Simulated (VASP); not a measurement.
A run of VASP 6.6.1 is set up as follows.

Contents of INCAR:

```
SYSTEM = BeSn6O16
ALGO = Normal
EDIFF = 1E-6
ENCUT = 520
GGA = PE
GGA_COMPAT = .FALSE.
ISIF = 2
ISMEAR = -1
LASPH = .TRUE.
LCHARG = .FALSE.
LREAL = .FALSE.
LWAVE = .FALSE.
NBANDS = 108
NELECT = 186.0
NELM = 120
PREC = Accurate
SIGMA = 0.01
```

KPOINTS

```
k-points
0
G
  1 1 1
  0 0 0
```

POSCAR

```
BeSn6O16
1.0
    4.8274600300      4.8274600300      0.0000000000
   -4.8274600300      4.8274600300      0.0000000000
    0.0000000000      0.0000000000      6.4759066800
Sn Be O
6 1 16
Direct
   -0.0108536946      0.5001899258      0.2569884734
    0.4973477176      0.0167954054      0.2548056618
    0.0003897344     -0.0253787080     -0.0003435145
   -0.0087112214      0.5001506609      0.7424680421
    0.5029209360      0.0161729855      0.7430227651
    0.0012896595      0.0284848701      0.4996381474
    0.5995322875      0.3667196374     -0.0005055056
    0.0000708303      0.8131077198      0.2675228661
    0.5224655972      0.2943846647      0.2029309567
   -0.0057188813      0.1895629095      0.2268906883
    0.5029169954      0.7407186765      0.3867256422
    0.3054515024     -0.0396944949     -0.0027842647
    0.7823211974      0.5002935267      0.0001598612
    0.1588294282      0.5450963130     -0.0002208031
    0.6935632454     -0.0575580130      0.0010598685
   -0.0053001667      0.8132668168      0.7320639776
    0.5230772198      0.2943618241      0.7956060677
   -0.0032748483      0.1895798235      0.7723101045
    0.4610551479      0.7429344302      0.6092870364
    0.2954737517      0.0675039629      0.4973301963
    0.8000293181      0.4927708449      0.5014829267
    0.1790362020      0.4613644952      0.4984033630
    0.7066823784      0.0478558522      0.5005268181
```

Potentials or basis: VASP PAW PBE potentials, release 64 (Sn_d, Be, O).

Run with:

```sh
$ cat potpaw_PBE.64/Sn_d/POTCAR potpaw_PBE.64/Be/POTCAR potpaw_PBE.64/O/POTCAR > POTCAR
$ mpirun -np 1 vasp_gam > vasp.out
```

(1) What does it give for the largest force?

## Answers

(1) 0.196 eV/Å.

Caveat: the k points lie up to 0.97 Å⁻¹ apart, too coarse for converged energies, forces and pressures; the cell carries a net charge on a neutralising background, which shifts energy and pressure.

Timing: the PBE single point behind this (23 atoms in its input) needed 71 s of wall time on one MPI rank of Intel Xeon (Emerald Rapids). The host was shared, so the time is rough.
